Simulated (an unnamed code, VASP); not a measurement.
One calculation of Zr3AlN4, two programs

```
Zr Al N
1.0
    -2.37741    2.37741    4.75482
     2.37741   -2.37741    4.75482
     2.37741    2.37741   -4.75482
Zr Al N
3 1 4
Direct
  0.25000 0.75000 0.50000
  0.75000 0.25000 0.50000
  0.00000 0.00000 0.00000
  0.50000 0.50000 0.00000
  0.50000 0.00000 0.50000
  0.00000 0.50000 0.50000
  0.25000 0.25000 0.00000
  0.75000 0.75000 0.00000
```

Alike in both runs: task single point; functional PBE; k mesh 6 × 6 × 6; occupations gaussian, width 0.1 eV; no spin polarisation.

|  | VASP | unnamed code |
| --- | --- | --- |
| version | VASP 6.6.1 | unnamed code |
| potentials or method | VASP PAW PBE potentials, release 64 (Zr_sv, Al, N) | scalar-relativistic, plane waves, PAW |
| plane-wave cutoff (eV) | 520 | 420 |
| valence electrons in the cell | 59 | 59 |

The unnamed code gave:

```
gap on the k mesh at the Fermi level (eV)                     : none
pressure (GPa)                                                : -24.0
traceless stress, the component that is largest in VASP (GPa) : 1.43
rms of the force components (eV/Å)                            : 0.252
```

Estimate VASP's values.

gap on the k mesh at the Fermi level (eV): none; pressure (GPa): -23.9; traceless stress, the component that is largest in VASP (GPa): 1.44; rms of the force components (eV/Å): 0.253.

Atom by atom the forces differ by 0.001 eV/Å (rms over components). A gap of «none» marks a metal or a gap that the smearing closes.

Cost of the runs:

- unnamed code: 7.8 s of wall time on 1 thread of an Arm Neoverse V1, started by `dft run input.yaml --threads 1 --pin off --max-ram 2560MiB --backend cpu --events-out ev --progress --plain --runs-dir out`.

Each time is that of a single run on a shared host, so it is rough. A time includes anything else that the run computed. The unnamed code was a development build. These times show the scale of the cost.
